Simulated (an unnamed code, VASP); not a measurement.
Two plane-wave programs on C

```
C
1.0
     2.49732    0.00000    0.00000
    -1.24866    2.16275    0.00000
     0.00000    0.00000   20.58790
C
6
Direct
  0.00000 0.00000 0.33839
  0.33333 0.66667 0.33841
  0.33333 0.66667 0.49997
  0.66667 0.33333 0.50003
  0.66667 0.33333 0.66159
  0.00000 0.00000 0.66161
```

Alike in both runs: functional LDA; k mesh 14 × 14 × 1; occupations fermi-dirac, width 0.02 eV; no spin polarisation.

The unnamed code relaxed the structure, and its values are those at the end. VASP's run is a single point on that final structure, the one shown.

|  | VASP | unnamed code |
| --- | --- | --- |
| version | VASP 6.6.1 | unnamed code |
| potentials or method | VASP PAW LDA potentials, release 64 (C) | PAW with the unnamed code's default frozen-core files, scalar-relativistic |
| plane-wave cutoff (eV) | 520 | 420 |
| valence electrons in the cell | 24 | 24 |

|  | VASP | unnamed code | unnamed code less VASP |
| --- | --- | --- | --- |
| gap on the k mesh at the Fermi level (eV) | 0.84 | 0.84 | +0.001 |

LDA's correlation is that of Perdew and Zunger in VASP and of Perdew and Wang (1992) in the unnamed code. The unnamed code's warnings: stress scf threshold loose.

Run times:

- unnamed code: 28 s of wall time on 2 threads of an Intel Xeon Platinum 8488C (Sapphire Rapids), started by `dft run input.yaml --threads 2 --pin off --max-ram 4096MiB --backend cpu --events-out ev --progress --plain --runs-dir out`.

Each run was timed once on a host shared with other jobs, which can slow it. The unnamed code's time covers its whole relaxation, of 12 steps. The unnamed code was a development build. These times show the scale of the cost.
